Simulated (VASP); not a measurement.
Wanted: the native input for a VASP 6.6.1 run.

```yaml
Task: single point
Functional: PBE
Potentials_or_basis: VASP PAW PBE potentials, release 64 (Zr_sv, W_sv, Se)
Cutoff: 500 eV
k_mesh: 3 × 3 × 3
Occupations: gaussian, width 0.15 eV
Spin: no spin polarisation
Dipole_correction: no
Further_INCAR_settings: ALGO = Normal; EDIFF = 1e-06; NBANDS = 30
```

The structure of ZrWSe3 lies in POSCAR:

```
ZrWSe3
1.0
    4.9063557071      0.0000000000      0.0000000000
    0.0000000000      4.9063557071      0.0000000000
    0.0000000000      0.0000000000      4.9063557071
Zr W Se
1 1 3
Direct
    0.5000000000      0.5000000000      0.5000000000
    0.0000000000      0.0000000000      0.0000000000
    0.5000000000      0.0000000000      0.0000000000
    0.0000000000      0.5000000000      0.0000000000
    0.0000000000      0.0000000000      0.5000000000
```

The cell was generated, and may not be a known phase.

These files were run (other wordings do the same):

INCAR

```
ALGO = Normal
EDIFF = 1E-6
ENCUT = 500
GGA = PE
GGA_COMPAT = F
ISIF = 2
ISMEAR = 0
LASPH = T
LCHARG = T
LELF = T
LREAL = F
LVHAR = T
LWAVE = F
NBANDS = 30
NELM = 120
PREC = Accurate
SIGMA = 0.15
```

KPOINTS

```
k-points
0
Gamma
  3 3 3
```

Potentials or basis: VASP PAW PBE potentials, release 64 (Zr_sv, W_sv, Se).

Launch:

```bash
$ cat potpaw_PBE.64/Zr_sv/POTCAR potpaw_PBE.64/W_sv/POTCAR potpaw_PBE.64/Se/POTCAR > POTCAR
$ mpirun -np 1 vasp_std > vasp.out
```

It gave:

```yaml
Pressure: 0.1 GPa
Band_gap_on_the_k_mesh: zero (bands 22 and 23 overlap by 1.38 eV)
```

Caveat: the k points lie up to 0.43 Å⁻¹ apart, too coarse for converged energies and pressures of a metal; spin-orbit coupling is left out, which moves the levels of the heavy elements.

Run time: 24 s on 1 thread of Intel Xeon 8481C (shared host), peak memory 0.21 GiB.
